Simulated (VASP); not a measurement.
# Os (P6_3/mmc) in VASP: notebook

Runs on Os. Level: PBEsol. Tasks: electric field gradients.

All numbers are computed with VASP 6.6.1; they aren't measurements. Logs are shortened: lines on timing, memory, paths and dates and some standing lists are left out, and cuts for length are marked.

### Step 1. The cell of the first run

It takes space group P6_3/mmc (No. 194, hexagonal). The conventional cell has a = 2.716 Å, b = 2.716 Å, c = 4.291 Å, α = 90.00°, β = 90.00°, γ = 120.00°. Within 3.5 Å of Os (site symmetry -6m2) lie 12 Os at 2.66 to 2.72 Å.

### Step 2. Electric field gradients, PBEsol (13.70 Å³/atom)

INCAR

```
SYSTEM = Os
ALGO = Normal ; EDIFF = 1E-8
ENCUT = 520 ; GGA = PS
GGA_COMPAT = .FALSE. ; ISIF = 2
ISMEAR = -1 ; LASPH = .TRUE.
LCHARG = .FALSE. ; LEFG = .TRUE.
LREAL = .FALSE. ; LWAVE = .FALSE.
NBANDS = 15 ; NELM = 120
PREC = Accurate ; SIGMA = 0.05
```

KPOINTS

```
k-points
0
G
  15 15 9
  0 0 0
```

POSCAR

```
Os
1.0
    2.7157497583      0.0000000000      0.0000000000
   -1.3578748792      2.3519082811      0.0000000000
    0.0000000000      0.0000000000      4.2907078513
Os
2
Direct
    0.3333333333      0.6666666667      0.2500000000
    0.6666666667      0.3333333333      0.7500000000
```

Potentials or basis: VASP PAW PBE potentials, release 64 (Os).

Run with:

```console
$ cat potpaw_PBE.64/Os/POTCAR > POTCAR
$ mpirun -np 1 vasp_std > vasp.out
```

OUTCAR:

```text
SYSTEM = Os
   EDIFF = 1E-8
   ENCUT = 520
   GGA = PS
   ISIF = 2
   ISMEAR = -1
   LASPH = .TRUE.
   LREAL = .FALSE.
   NELM = 120
   PREC = Accurate

 ion  position               nearest neighbor table
   1  0.333  0.667  0.250-   2 2.66   2 2.66   2 2.66   2 2.66   2 2.66   2 2.66
   2  0.667  0.333  0.750-   1 2.66   1 2.66   1 2.66   1 2.66   1 2.66   1 2.66

  LATTYP: Found a hexagonal cell.
 ALAT       =     2.7157497583
 C/A-ratio  =     1.5799349105

  Lattice vectors:

 A1 = (   2.7157497583,   0.0000000000,   0.0000000000)
 A2 = (  -1.3578748792,   2.3519082811,   0.0000000000)
 A3 = (   0.0000000000,   0.0000000000,   4.2907078513)

Analysis of symmetry for initial positions (statically):
=====================================================================
 Subroutine PRICEL returns:
 Original cell was already a primitive cell.

 Routine SETGRP: Setting up the symmetry group for a
 hexagonal supercell.

 Subroutine GETGRP returns: Found 24 space group operations
 (whereof 12 operations were pure point group operations)
 out of a pool of 24 trial point group operations.

The static configuration has the point symmetry D_3d.
 The point group associated with its full space group is D_6h.

Analysis of symmetry for dynamics (positions and initial velocities):
=====================================================================
 Subroutine PRICEL returns:
 Original cell was already a primitive cell.

 Routine SETGRP: Setting up the symmetry group for a
 hexagonal supercell.

 Subroutine GETGRP returns: Found 24 space group operations
 (whereof 12 operations were pure point group operations)
 out of a pool of 24 trial point group operations.

The dynamic configuration has the point symmetry D_3d.
 The point group associated with its full space group is D_6h.

 Subroutine INISYM returns: Found 24 space group operations
 (whereof 12 operations are pure point group operations),
 and found     1 'primitive' translations

----------------------------------------------------------------------------------------

                                     Primitive cell

  volume of cell :      27.4056

  direct lattice vectors                    reciprocal lattice vectors
     2.715749758  0.000000000  0.000000000     0.368222439  0.212593324  0.000000000
    -1.357874879  2.351908281  0.000000000     0.000000000  0.425186649  0.000000000
     0.000000000  0.000000000  4.290707851     0.000000000  0.000000000  0.233061778

  length of vectors
     2.715749758  2.715749758  4.290707851     0.425186649  0.425186649  0.233061778

  position of ions in fractional coordinates (direct lattice)
     0.333333333  0.666666667  0.250000000
     0.666666667  0.333333333  0.750000000

  ion indices of the primitive-cell ions
   primitive index   ion index
                 1           1
                 2           2

----------------------------------------------------------------------------------------

 KPOINTS: k-points

Automatic generation of k-mesh.
 Grid dimensions read from file:
 generate k-points for:   15   15    9

 Generating k-lattice:

  Cartesian coordinates                     Fractional coordinates (reciprocal lattice)
     0.024548163  0.014172888  0.000000000     0.066666667  0.000000000  0.000000000
     0.000000000  0.028345777  0.000000000     0.000000000  0.066666667  0.000000000
     0.000000000  0.000000000  0.025895753     0.000000000  0.000000000  0.111111111

  Length of vectors
     0.028345777  0.028345777  0.025895753

  Shift w.r.t. Gamma in fractional coordinates (k-lattice)
     0.000000000  0.000000000  0.000000000

[... 36 lines left out ...]
   dimension x,y,z NGXF=    40 NGYF=   40 NGZF=   64
   ions per type =               2
   NGX,Y,Z   is equivalent  to a cutoff of  12.24, 12.24, 12.40 a.u.
   NGXF,Y,Z  is equivalent  to a cutoff of  24.49, 24.49, 24.80 a.u.
 SYSTEM =  Os
   PREC   = accura    normal or accurate (medium, high low for compatibility)
   ISTART =      0    job   : 0-new  1-cont  2-samecut
   ICHARG =      2    charge: 1-file 2-atom 10-const
   ISPIN  =      1    spin polarized calculation?
   LNONCOLLINEAR =      F non collinear calculations
   LSORBIT =      F    spin-orbit coupling
   LASPH  =      T    aspherical Exc in radial PAW
   ENCUT  =  520.0 eV  38.22 Ry    6.18 a.u.   5.05  5.05  7.98*2*pi/ulx,y,z
   NELM   =    120;   NELMIN=  2; NELMDL= -5     # of ELM steps
   EDIFF  = 0.1E-07   stopping-criterion for ELM
   LREAL  =      F    real-space projection
   EDIFFG = 0.1E-06   stopping-criterion for IOM
   NSW    =      0    number of steps for IOM
   IBRION =     -1    ionic relax: 0-MD 1-quasi-New 2-CG
   NFREE  =      0    steps in history (QN), initial steepest desc. (CG)
   ISIF   =      2    stress and relaxation
   ISYM   =      2    0-nonsym 1-usesym 2-fastsym
   POTIM  = 0.5000    time-step for ionic-motion
   TEBEG  =    0.0;   TEEND  =   0.0 temperature during run
   PSTRESS=    0.0 pullay stress
   NELECT =      16.0000    total number of electrons
   NUPDOWN=      -1.0000    fix difference up-down
   EMIN   =  10.00;   EMAX   =-10.00  energy-range for DOS
   EFERMI =   0.00;   METHOD = LEGACY
   ISMEAR =    -1;   SIGMA  =   0.05  broadening in eV -4-tet -1-fermi 0-gaus
   EFERMI_NEDOS =   21; number of points for ismear=-14 and -15
   IALGO  =     38    algorithm
   IMIX   =      4    mixing-type and parameters
     AMIX     =   0.40;   BMIX     =  1.00
     AMIX_MAG =   1.60;   BMIX_MAG =  1.00
  volume/ion in A,a.u.               =      13.70        92.47
  Fermi-wavevector in a.u.,A,eV,Ry     =   1.368259  2.585636 25.471930  1.872134
  Thomas-Fermi vector in A             =   2.494239
   LORBIT       =      0    0 simple, 1 ext, 2 COOP (PROOUT), +10 PAW based schemes
   GGA     = PS    functional components
   LHFCALC =     F    Hartree Fock is set to
   AEXX    =    0.0000 exact exchange contribution
   IVDW    =     0    specifies the selected vdW correction
   LEPSILON=     F    determine dielectric tensor
   LRPA    =     F    only Hartree local field effects (RPA)
 non-spin polarized calculation
  energy-cutoff  :      520.00
  volume of cell :       27.41
 maximum number of plane-waves:       756
   NGX = 11   NGY = 11   NGZ = 15

 number of electron      15.9999998 magnetization

 Free energy of the ion-electron system (eV)
  ---------------------------------------------------
  ext. energy  EPLUGINS =         0.00000000
  ---------------------------------------------------
  free energy    TOTEN  =       -24.48588115 eV

  energy without entropy =      -24.47792199  energy(sigma->0) =      -24.48190157

 E-fermi :   9.6151     XC(G=0): -14.2716

 val. band max:        9.5837744128   @ k =   0.0667   0.0667   0.3333
 cond. band min:       9.6206711090   @ k =   0.1333   0.0000   0.3333
 fundamental gap:      0.0368966963
 Fermi energy:         9.6151361260

 k-point     1 :       0.0000    0.0000    0.0000
  band No.  band energies     occupation
      1      -1.5610      2.00000
      2       1.5976      2.00000
      3       6.4579      2.00000
      4       6.4579      2.00000
      5       6.7241      2.00000
      6       7.3334      2.00000
      7       7.3334      2.00000
      8       8.0129      2.00000
      9       8.0129      2.00000
     10       9.6225      0.92660
     11      11.3719      0.00000
     12      11.3719      0.00000
     13      18.9156      0.00000
     14      23.6504      0.00000
[... 401 lines left out ...]
      2       3.3189      2.00000
      3       3.3829      2.00000
      4       5.5234      2.00000
      5       5.8201      2.00000
      6       6.5973      2.00000
      7       7.9295      2.00000
      8      11.1060      0.00000
      9      11.7353      0.00000
     10      11.9506      0.00000
     11      14.8265      0.00000
     12      15.5003      0.00000
     13      18.0185      0.00000
     14      21.1669      0.00000
     15      23.7737      0.00000

 [... further k-points ...]

------------------------ aborting loop because EDIFF is reached ----------------------------------------

  FORCE on cell =-STRESS in cart. coord.  units (eV):
  Direction    XX          YY          ZZ          XY          YZ          ZX
  --------------------------------------------------------------------------------------
  -------------------------------------------------------------------------------------
  Total        1.0950509      1.0950509      1.2692184     -0.0000000     -0.0000000      0.0000000
  in kB       64.0185475     64.0185475     74.2006777     -0.0000000     -0.0000000      0.0000000
  external PRESSURE =      67.4125909 kB  Pullay stress =       0.0000000 kB

 VOLUME and BASIS-vectors are now :
 -----------------------------------------------------------------------------
  energy-cutoff  :      520.00
  volume of cell :       27.41
      direct lattice vectors                 reciprocal lattice vectors
     2.715749758  0.000000000  0.000000000     0.368222439  0.212593324  0.000000000
    -1.357874879  2.351908281  0.000000000     0.000000000  0.425186649  0.000000000
     0.000000000  0.000000000  4.290707851     0.000000000  0.000000000  0.233061778

 POSITION                                       TOTAL-FORCE (eV/Angst)
 -----------------------------------------------------------------------------------
     -0.00000      1.56794      1.07268        -0.000000      0.000000      0.000000
      1.35787      0.78397      3.21803         0.000000      0.000000      0.000000
 -----------------------------------------------------------------------------------
    total drift:                               -0.000000      0.000000     -0.000000

  FREE ENERGIE OF THE ION-ELECTRON SYSTEM (eV)
  ---------------------------------------------------
  free  energy   TOTEN  =       -24.4858811512 eV

  energy  without entropy=      -24.4779219921  energy(sigma->0) =      -24.48190157

 Electric field gradients (V/A^2)
---------------------------------------------------------------------
 ion       V_xx      V_yy      V_zz      V_xy      V_xz      V_yz
---------------------------------------------------------------------
   1      41.377    41.377   -82.755     0.000     0.000    -0.000
   2      41.377    41.377   -82.755     0.000    -0.000     0.000
---------------------------------------------------------------------

 Electric field gradients after diagonalization (V/A^2)
 (convention: |V_zz| > |V_xx| > |V_yy|)
----------------------------------------------------------------------
 ion       V_xx      V_yy      V_zz     asymmetry (V_yy - V_xx)/ V_zz
----------------------------------------------------------------------
   1      41.378    41.377   -82.755       0.000
   2      41.378    41.377   -82.755       0.000
----------------------------------------------------------------------

           NMR quadrupolar parameters

 Cq : quadrupolar parameter    Cq=e*Q*V_zz/h
 eta: asymmetry parameters     (V_yy - V_xx)/ V_zz
 Q  : nuclear electric quadrupole moment in mb (millibarn)
----------------------------------------------------------------------
 ion       Cq(MHz)       eta       Q (mb)
----------------------------------------------------------------------
   1      -0.200       0.000       1.000
   2      -0.200       0.000       1.000
----------------------------------------------------------------------
```

It took 62 s on 1 thread of Intel Xeon (Emerald Rapids), shared host; peak memory 0.17 GiB.

What came out:

| Quantity | Value |
| --- | --- |
| Free energy | -24.4859 eV |
| Pressure | 6.7 GPa |
| Band gap on the k mesh | zero (bands 8 and 9 overlap by 3.96 eV) |
| Largest electric field gradient by atom | Os -82.8 V/Å² |

Electric field gradients, principal values (V/Å²):
| atom | least | middle | greatest (by size) |
| --- | --- | --- | --- |
| 1 Os | 41.377 | 41.378 | -82.755 |
| 2 Os | 41.377 | 41.378 | -82.755 |

Caveat: the cell stands under pressure; without QUAD_EFG the Cq values of the log hold for a quadrupole moment of 1 mb, not for the nuclei; the PAW data sets were made with another functional, which shifts forces and pressure a little; spin-orbit coupling is left out, which moves the levels of the heavy elements.

### Step 3. Electric field gradients, PBEsol (14.54 Å³/atom)

This run uses another cell than the first one, of 14.54 Å³/atom.

INCAR

```
SYSTEM = Os
PREC = Accurate
ENCUT = 520
EDIFF = 1E-8
ISMEAR = -1
SIGMA = 0.05
LREAL = .False.
LASPH = .True.
NELM = 120
ALGO = Normal
ISIF = 2
LWAVE = .False.
LCHARG = .False.
GGA = PS
LEFG = .True.
NBANDS = 15
GGA_COMPAT = .False.
```

KPOINTS

```
regular mesh
0
Gamma
  15 15 9
  0 0 0
```

POSCAR

```
Os
1.0
    2.7700791012      0.0000000000      0.0000000000
   -1.3850395506      2.3989588721      0.0000000000
    0.0000000000      0.0000000000      4.3765446767
Os
2
Direct
    0.3333333333      0.6666666667      0.2500000000
    0.6666666667      0.3333333333      0.7500000000
```

Potentials or basis: VASP PAW PBE potentials, release 64 (Os).

Run with:

```console
$ cat potpaw_PBE.64/Os/POTCAR > POTCAR
$ mpirun -np 1 vasp_std > vasp.out
```

OUTCAR:

```text
SYSTEM = Os
   PREC = Accurate
   ENCUT = 520
   EDIFF = 1E-8
   ISMEAR = -1
   LREAL = .False.
   LASPH = .True.
   NELM = 120
   ISIF = 2
   GGA = PS

 ion  position               nearest neighbor table
   1  0.333  0.667  0.250-   2 2.71   2 2.71   2 2.71   2 2.71   2 2.71   2 2.71
   2  0.667  0.333  0.750-   1 2.71   1 2.71   1 2.71   1 2.71   1 2.71   1 2.71

  LATTYP: Found a hexagonal cell.
 ALAT       =     2.7700791012
 C/A-ratio  =     1.5799349105

  Lattice vectors:

 A1 = (   2.7700791012,   0.0000000000,   0.0000000000)
 A2 = (  -1.3850395506,   2.3989588721,   0.0000000000)
[... 647 lines left out ...]
  free  energy   TOTEN  =       -24.4217353985 eV

  energy  without entropy=      -24.4128598118  energy(sigma->0) =      -24.41729761

 Electric field gradients (V/A^2)
---------------------------------------------------------------------
 ion       V_xx      V_yy      V_zz      V_xy      V_xz      V_yz
---------------------------------------------------------------------
   1      37.475    37.475   -74.950    -0.000     0.000    -0.000
   2      37.475    37.475   -74.950    -0.000    -0.000     0.000
---------------------------------------------------------------------

 Electric field gradients after diagonalization (V/A^2)
 (convention: |V_zz| > |V_xx| > |V_yy|)
----------------------------------------------------------------------
 ion       V_xx      V_yy      V_zz     asymmetry (V_yy - V_xx)/ V_zz
----------------------------------------------------------------------
   1      37.475    37.475   -74.950       0.000
   2      37.475    37.475   -74.950       0.000
----------------------------------------------------------------------

           NMR quadrupolar parameters

 Cq : quadrupolar parameter    Cq=e*Q*V_zz/h
 eta: asymmetry parameters     (V_yy - V_xx)/ V_zz
 Q  : nuclear electric quadrupole moment in mb (millibarn)
----------------------------------------------------------------------
 ion       Cq(MHz)       eta       Q (mb)
----------------------------------------------------------------------
   1      -0.181       0.000       1.000
   2      -0.181       0.000       1.000
----------------------------------------------------------------------
```

OSZICAR:

```text
N       E                     dE             d eps       ncg     rms          rms(c)
DAV:   1     0.970766664113E+02    0.97077E+02   -0.74373E+03  4050   0.102E+03
DAV:   2    -0.212497455672E+02   -0.11833E+03   -0.10360E+03  4148   0.320E+02
DAV:   3    -0.260035754620E+02   -0.47538E+01   -0.45798E+01  5513   0.562E+01
DAV:   4    -0.260416184806E+02   -0.38043E-01   -0.37954E-01  4435   0.520E+00
DAV:   5    -0.260418292749E+02   -0.21079E-03   -0.21078E-03  5514   0.358E-01    0.222E+01
DAV:   6    -0.247632382838E+02    0.12786E+01   -0.11870E+00  5121   0.925E+00    0.939E+00
DAV:   7    -0.244311790679E+02    0.33206E+00   -0.69087E-01  5233   0.693E+00    0.486E-01
DAV:   8    -0.244247593463E+02    0.64197E-02   -0.66196E-03  4106   0.598E-01    0.304E-01
DAV:   9    -0.244217356679E+02    0.30237E-02   -0.14487E-03  4960   0.393E-01    0.528E-02
DAV:  10    -0.244217563802E+02   -0.20712E-04   -0.57787E-05  5233   0.673E-02    0.141E-02
DAV:  11    -0.244217361846E+02    0.20196E-04   -0.43881E-06  4610   0.211E-02    0.143E-03
DAV:  12    -0.244217355974E+02    0.58723E-06   -0.13121E-07  5254   0.374E-03    0.689E-04
DAV:  13    -0.244217354525E+02    0.14486E-06   -0.36680E-09  3446   0.483E-04    0.198E-04
DAV:  14    -0.244217354215E+02    0.30985E-07   -0.41552E-10  2627   0.210E-04    0.174E-04
DAV:  15    -0.244217354004E+02    0.21153E-07   -0.84673E-11  2543   0.814E-05    0.164E-05
DAV:  16    -0.244217353985E+02    0.18714E-08   -0.18523E-11  2347   0.534E-05
   1 F= -.24421735E+02 E0= -.24417298E+02  d E =-.887559E-02
```

stdout:

```text
POSCAR found type information on POSCAR Os
 POSCAR found :  1 types and       2 ions
 scaLAPACK will be used
 -----------------------------------------------------------------------------
|                                                                             |
|                                                                             |
|     You enforced a specific xc type in the INCAR file but a different       |
|     I HOPE YOU KNOW WHAT YOU ARE DOING!                                     |
|                                                                             |
 -----------------------------------------------------------------------------

 LDA part: xc-table for (Slater+PW92), standard interpolation
 POSCAR, INCAR and KPOINTS ok, starting setup
 FFT: planning ... GRIDC
 FFT: planning ... GRID_SOFT
 FFT: planning ... GRID
 WAVECAR not read
 entering main loop
ion   1

ion   2
```

Wall time 66 s (1 thread of Intel Xeon 8481C, shared host); peak memory 0.19 GiB.

Results:

| Item | Value |
| --- | --- |
| Free energy | -24.4217 eV |
| Pressure | -17.8 GPa |
| Band gap on the k mesh | zero (bands 8 and 9 overlap by 3.59 eV) |
| Largest electric field gradient by atom | Os -75.0 V/Å² |

Levels at points of the mesh, in eV from the Fermi level:
```tsv
k point	band 5	band 6	band 7	band 8	band 9	band 10	band 11	band 12
(0.00, 0.00, 0.00)	-2.65	-2.09	-2.09	-1.47	-1.47	0.01	1.61	1.61
```

Electric field gradients, principal values (V/Å²):
| atom | least | middle | greatest (by size) |
| --- | --- | --- | --- |
| 1 Os | 37.475 | 37.475 | -74.950 |
| 2 Os | 37.475 | 37.475 | -74.950 |

Caveat: the cell stands under tension; without QUAD_EFG the Cq values of the log hold for a quadrupole moment of 1 mb, not for the nuclei; the PAW data sets were made with another functional, which shifts forces and pressure a little; spin-orbit coupling is left out, which moves the levels of the heavy elements.

(Part 1 of 2 ends here.)

The gap in the log of VASP goes by the Fermi energy; the results here count the filled bands.